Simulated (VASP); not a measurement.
# Fe (Im-3m) in VASP: single point with r2SCAN

Aim: the single point of Fe with r2SCAN.

Program: VASP 6.6.1. These are calculated values, not measurements. Logs are shortened: lines on timing, memory, paths and dates and some standing lists are left out, and cuts for length are marked.

## Step 1: The cell of the first run

Symmetry: Im-3m, No. 229, cubic system. The conventional cell has a = 2.886 Å, b = 2.886 Å, c = 2.886 Å, α = 90.00°, β = 90.00°, γ = 90.00°. Within 3.3 Å of Fe (site symmetry m-3m) lie 14 Fe at 2.50 to 2.89 Å.

## Step 2: Single point, r2SCAN

POSCAR

```
Fe
1.0
   -1.4430000000      1.4430000000      1.4430000000
    2.8860000000     -2.8860000000      2.8860000000
    1.4430000000      1.4430000000     -1.4430000000
Fe
2
Direct
    0.0000000000      0.0000000000      0.0000000000
    0.0000000000      0.5000000000      0.0000000000
```

INCAR.step1

```
SYSTEM = Fe
PREC = Accurate
ENCUT = 660
ISMEAR = -1
SIGMA = 0.3
LREAL = .False.
LASPH = .True.
NELM = 120
NBANDS = 15
GGA = PE
ALGO = Normal
EDIFF = 1E-5
LWAVE = .True.
LCHARG = .False.
GGA_COMPAT = .False.
```

INCAR.step2

```
SYSTEM = Fe
PREC = Accurate
ENCUT = 660
EDIFF = 1E-6
ISMEAR = -1
SIGMA = 0.3
LREAL = .False.
LASPH = .True.
NELM = 120
ALGO = Normal
ISIF = 2
LWAVE = .False.
LCHARG = .False.
METAGGA = R2SCAN
LMIXTAU = .True.
NBANDS = 15
ISTART = 1
GGA_COMPAT = .False.
```

KPOINTS

```
Automatic mesh
0
Gamma
  14 14 14
  0 0 0
```

Potentials or basis: VASP PAW PBE potentials, release 64 (Fe).

The run is started by

```bash
> cat potpaw_PBE.64/Fe/POTCAR > POTCAR
> cp INCAR.step1 INCAR
> mpirun -np 1 vasp_std > vasp.out
> cp INCAR.step2 INCAR
> mpirun -np 1 vasp_std > vasp.out
```

OUTCAR:

```text
SYSTEM = Fe
   PREC = Accurate
   ENCUT = 660
   EDIFF = 1E-6
   ISMEAR = -1
   LREAL = .False.
   LASPH = .True.
   NELM = 120
   ISIF = 2
   METAGGA = R2SCAN
   ISTART = 1

 ion  position               nearest neighbor table
   1  0.000  0.000  0.000-   2 2.50   2 2.50   2 2.50   2 2.50   2 2.89   2 2.89   2 2.89   2 2.89

   2  0.000  0.500  0.000-   1 2.50   1 2.50   1 2.50   1 2.50   1 2.89   1 2.89   1 2.89   1 2.89

  LATTYP: Found a base centered orthorhombic cell.
 ALAT       =     2.8860000000
 B/A-ratio  =     1.4142135624
 C/A-ratio  =     1.4142135624

  Lattice vectors:

 A1 = (   1.4430000000,   1.4430000000,  -1.4430000000)
 A2 = (  -1.4430000000,   1.4430000000,   1.4430000000)
 A3 = (   2.8860000000,   0.0000000000,   2.8860000000)

Analysis of symmetry for initial positions (statically):
=====================================================================
 Subroutine PRICEL returns following result:

  LATTYP: Found a body centered cubic cell.
 ALAT       =     2.8860000000

  Lattice vectors:

 A1 = (  -1.4430000000,   1.4430000000,   1.4430000000)
 A2 = (   1.4430000000,  -1.4430000000,   1.4430000000)
 A3 = (   1.4430000000,   1.4430000000,  -1.4430000000)

   2 primitive cells build up your supercell.

 Routine SETGRP: Setting up the symmetry group for a
 base centered orthorhombic supercell.

 Subroutine GETGRP returns: Found  8 space group operations
 (whereof  8 operations were pure point group operations)
 out of a pool of  8 trial point group operations.

The static configuration has the point symmetry D_2h.

Analysis of symmetry for dynamics (positions and initial velocities):
=====================================================================
 Subroutine PRICEL returns following result:

  LATTYP: Found a body centered cubic cell.
 ALAT       =     2.8860000000

  Lattice vectors:

 A1 = (  -1.4430000000,   1.4430000000,   1.4430000000)
 A2 = (   1.4430000000,  -1.4430000000,   1.4430000000)
 A3 = (   1.4430000000,   1.4430000000,  -1.4430000000)

   2 primitive cells build up your supercell.

 Routine SETGRP: Setting up the symmetry group for a
 base centered orthorhombic supercell.

 Subroutine GETGRP returns: Found  8 space group operations
 (whereof  8 operations were pure point group operations)
 out of a pool of  8 trial point group operations.

The dynamic configuration has the point symmetry D_2h.

 Subroutine INISYM returns: Found  8 space group operations
 (whereof  8 operations are pure point group operations),
 and found     2 'primitive' translations

----------------------------------------------------------------------------------------

                                     Primitive cell

  volume of cell :      12.0187

  direct lattice vectors                    reciprocal lattice vectors
    -1.443000000  1.443000000  1.443000000     0.000000000  0.346500347  0.346500347
     1.443000000 -1.443000000  1.443000000     0.346500347  0.000000000  0.346500347
     1.443000000  1.443000000 -1.443000000     0.346500347  0.346500347  0.000000000

  length of vectors
     2.499349315  2.499349315  2.499349315     0.490025489  0.490025489  0.490025489

  position of ions in fractional coordinates (direct lattice)
     0.000000000  0.000000000  0.000000000

  ion indices of the primitive-cell ions
   primitive index   ion index
                 1           1

----------------------------------------------------------------------------------------

 KPOINTS: Automatic mesh

Automatic generation of k-mesh.
 Grid dimensions read from file:
 generate k-points for:   14   14   14

 Generating k-lattice:

  Cartesian coordinates                     Fractional coordinates (reciprocal lattice)
     0.000000000  0.024750025  0.024750025     0.071428571  0.000000000  0.000000000
     0.012375012  0.000000000  0.012375012     0.000000000  0.071428571  0.000000000
     0.024750025  0.024750025  0.000000000     0.000000000  0.000000000  0.071428571

  Length of vectors
     0.035001821  0.017500910  0.035001821

  Shift w.r.t. Gamma in fractional coordinates (k-lattice)
     0.000000000  0.000000000  0.000000000

 Subroutine IBZKPT returns following result:
 ===========================================

 Found    456 irreducible k-points:

 Following reciprocal coordinates:
            Coordinates               Weight
  0.000000  0.000000  0.000000      1.000000
  0.071429  0.000000  0.000000      8.000000
  0.142857  0.000000  0.000000      8.000000
  0.214286  0.000000  0.000000      8.000000
  0.285714  0.000000  0.000000      8.000000
  0.357143  0.000000  0.000000      8.000000
[... 16 lines left out ...]
  0.000000  0.142857  0.000000      2.000000
  0.071429  0.142857  0.000000      8.000000
 [... further k-points ...]
   k-points           NKPTS =    456   k-points in BZ     NKDIM =    456   number of bands    NBANDS=     15
   number of dos      NEDOS =    301   number of ions     NIONS =      2
   total plane-waves  NPLWV =  24192
   dimension x,y,z NGX =    24 NGY =   42 NGZ =   24
   dimension x,y,z NGXF=    48 NGYF=   84 NGZF=   48
   ions per type =               2
   NGX,Y,Z   is equivalent  to a cutoff of  15.96, 13.97, 15.96 a.u.
   NGXF,Y,Z  is equivalent  to a cutoff of  31.93, 27.94, 31.93 a.u.
 SYSTEM =  Fe
   PREC   = accura    normal or accurate (medium, high low for compatibility)
   ISTART =      1    job   : 0-new  1-cont  2-samecut
   ICHARG =      0    charge: 1-file 2-atom 10-const
   ISPIN  =      1    spin polarized calculation?
   LNONCOLLINEAR =      F non collinear calculations
   LSORBIT =      F    spin-orbit coupling
   LASPH  =      T    aspherical Exc in radial PAW
   ENCUT  =  660.0 eV  48.51 Ry    6.96 a.u.   5.24 10.47  5.24*2*pi/ulx,y,z
   NELM   =    120;   NELMIN=  2; NELMDL=  0     # of ELM steps
   EDIFF  = 0.1E-05   stopping-criterion for ELM
   LREAL  =      F    real-space projection
[... 7 lines left out ...]
   TEBEG  =    0.0;   TEEND  =   0.0 temperature during run
   PSTRESS=    0.0 pullay stress
   NELECT =      16.0000    total number of electrons
   NUPDOWN=      -1.0000    fix difference up-down
   EMIN   =  10.00;   EMAX   =-10.00  energy-range for DOS
   EFERMI =   0.00;   METHOD = LEGACY
   ISMEAR =    -1;   SIGMA  =   0.30  broadening in eV -4-tet -1-fermi 0-gaus
   EFERMI_NEDOS =   21; number of points for ismear=-14 and -15
   IALGO  =     38    algorithm
   IMIX   =      4    mixing-type and parameters
     AMIX     =   0.40;   BMIX     =  1.00
     AMIX_MAG =   1.60;   BMIX_MAG =  1.00
  volume/ion in A,a.u.               =      12.02        81.11
  Fermi-wavevector in a.u.,A,eV,Ry     =   1.429394  2.701162 27.798962  2.043166
  Thomas-Fermi vector in A             =   2.549352
   LORBIT       =      0    0 simple, 1 ext, 2 COOP (PROOUT), +10 PAW based schemes
   METAGGA = R2SCAN    functional components
   LHFCALC =     F    Hartree Fock is set to
   AEXX    =    0.0000 exact exchange contribution
   IVDW    =     0    specifies the selected vdW correction
   LEPSILON=     F    determine dielectric tensor
   LRPA    =     F    only Hartree local field effects (RPA)
 non-spin polarized calculation
  energy-cutoff  :      660.00
  volume of cell :       24.04
 maximum number of plane-waves:       952
 NGX is ok and might be reduce to    24
   NGX = 11   NGY = 21   NGZ = 11

 number of electron      15.9999997 magnetization

 Free energy of the ion-electron system (eV)
  ---------------------------------------------------
  ext. energy  EPLUGINS =         0.00000000
  ---------------------------------------------------
  free energy    TOTEN  =       -27.03794545 eV

  energy without entropy =      -25.51880750  energy(sigma->0) =      -26.27837647

 E-fermi :   5.2065     XC(G=0): -13.9365

 val. band max:        5.2055077422   @ k =   0.5000   0.0714   0.0714
 cond. band min:       5.2083213260   @ k =   0.3571   0.0714   0.1429
 fundamental gap:      0.0028135838
 Fermi energy:         5.2064851868

 k-point     1 :       0.0000    0.0000    0.0000
  band No.  band energies     occupation
      1      -3.3806      2.00000
      2       0.8756      2.00000
      3       2.5386      1.99973
      4       3.6499      1.98890
      5       3.6499      1.98890
      6       3.6499      1.98890
      7       5.1921      1.02395
      8       5.2581      0.91421
      9       5.2581      0.91420
     10       5.4584      0.60321
     11       5.5727      0.45566
     12       6.2950      0.05175
     13      12.8157      0.00000
     14      23.8823      0.00000
     15      25.7874      0.00000

 k-point     2 :       0.0714    0.0000    0.0000
  band No.  band energies     occupation
      1      -3.1690      2.00000
      2       0.9679      2.00000
      3       2.5677      1.99970
      4       3.5910      1.99087
      5       3.6424      1.98918
      6       3.7614      1.98395
      7       4.6589      1.72244
      8       5.1770      1.04908
      9       5.1983      1.01368
     10       5.2627      0.90650
     11       5.6739      0.34789
     12       6.8794      0.00754
     13      13.1385      0.00000
     14      22.9082      0.00000
     15      25.2057      0.00000

 k-point     3 :       0.1429    0.0000    0.0000
  band No.  band energies     occupation
      1      -2.5530      2.00000
      2       1.2270      2.00000
      3       2.6275      1.99963
      4       3.4282      1.99468
      5       3.5983      1.99065
      6       3.7545      1.98431
      7       4.0819      1.95398
      8       5.0733      1.21834
      9       5.1241      1.13643
     10       5.2785      0.88054
     11       5.6010      0.42330
     12       7.5473      0.00082
     13      14.1285      0.00000
     14      20.5242      0.00000
     15      25.1012      0.00000
[... 343 lines left out ...]
 k-point    23 :       0.0000    0.1429    0.0000
  band No.  band energies     occupation
      1      -3.1690      2.00000
      2       0.8030      2.00000
      3       2.5901      1.99967
      4       3.5910      1.99087
      5       3.6424      1.98918
      6       3.7614      1.98395
      7       4.8767      1.50020
      8       5.1983      1.01368
      9       5.2220      0.97416
     10       5.2627      0.90651
     11       5.4428      0.62533
     12       6.1377      0.08587
     13      13.9032      0.00000
     14      24.1380      0.00000
     15      26.1478      0.00000

 k-point    24 :       0.0714    0.1429    0.0000
  band No.  band energies     occupation
      1      -2.7548      2.00000
      2       0.7895      2.00000
      3       2.6649      1.99958
      4       3.5143      1.99292
      5       3.5671      1.99157
      6       3.9937      1.96550
      7       4.0330      1.96077
      8       5.0953      1.18320
      9       5.1318      1.12388
     10       5.2824      0.87415
     11       5.5137      0.52847
     12       6.2858      0.05332
     13      15.1125      0.00000
     14      23.3651      0.00000
     15      25.8361      0.00000

 [... further k-points ...]

------------------------ aborting loop because EDIFF is reached ----------------------------------------

  FORCE on cell =-STRESS in cart. coord.  units (eV):
  Direction    XX          YY          ZZ          XY          YZ          ZX
  --------------------------------------------------------------------------------------
  -------------------------------------------------------------------------------------
  Total       -4.1870926     -4.1868379     -4.1870926      0.0000000      0.0000000     -0.0000179
  in kB     -279.0835067   -279.0665289   -279.0835067      0.0000000      0.0000000     -0.0011926
  external PRESSURE =    -279.0778474 kB  Pullay stress =       0.0000000 kB

 VOLUME and BASIS-vectors are now :
 -----------------------------------------------------------------------------
  energy-cutoff  :      660.00
  volume of cell :       24.04
      direct lattice vectors                 reciprocal lattice vectors
    -1.443000000  1.443000000  1.443000000     0.000000000  0.346500347  0.346500347
     2.886000000 -2.886000000  2.886000000     0.173250173  0.000000000  0.173250173
     1.443000000  1.443000000 -1.443000000     0.346500347  0.346500347  0.000000000

 POSITION                                       TOTAL-FORCE (eV/Angst)
 -----------------------------------------------------------------------------------
      0.00000      0.00000      0.00000        -0.000000      0.000000      0.000000
      1.44300     -1.44300      1.44300         0.000000     -0.000000     -0.000000
 -----------------------------------------------------------------------------------
    total drift:                                0.000000     -0.000000      0.000000

  FREE ENERGIE OF THE ION-ELECTRON SYSTEM (eV)
  ---------------------------------------------------
  free  energy   TOTEN  =       -27.0379454531 eV

  energy  without entropy=      -25.5188074954  energy(sigma->0) =      -26.27837647
```

Wall time 21 min (1 thread of Oxide Virtual Turin-like, shared host); peak memory 0.3 GiB.

Results:

* Free energy: -27.0379 eV
* Pressure: -27.9 GPa
* Band gap on the k mesh: zero (bands 8 and 9 overlap by 1.55 eV)

Caveat: the cell stands under tension; so wide a smearing shifts energies and pressures; the PAW data sets were made with another functional, which shifts forces and pressure a little; the run has no spin polarisation.
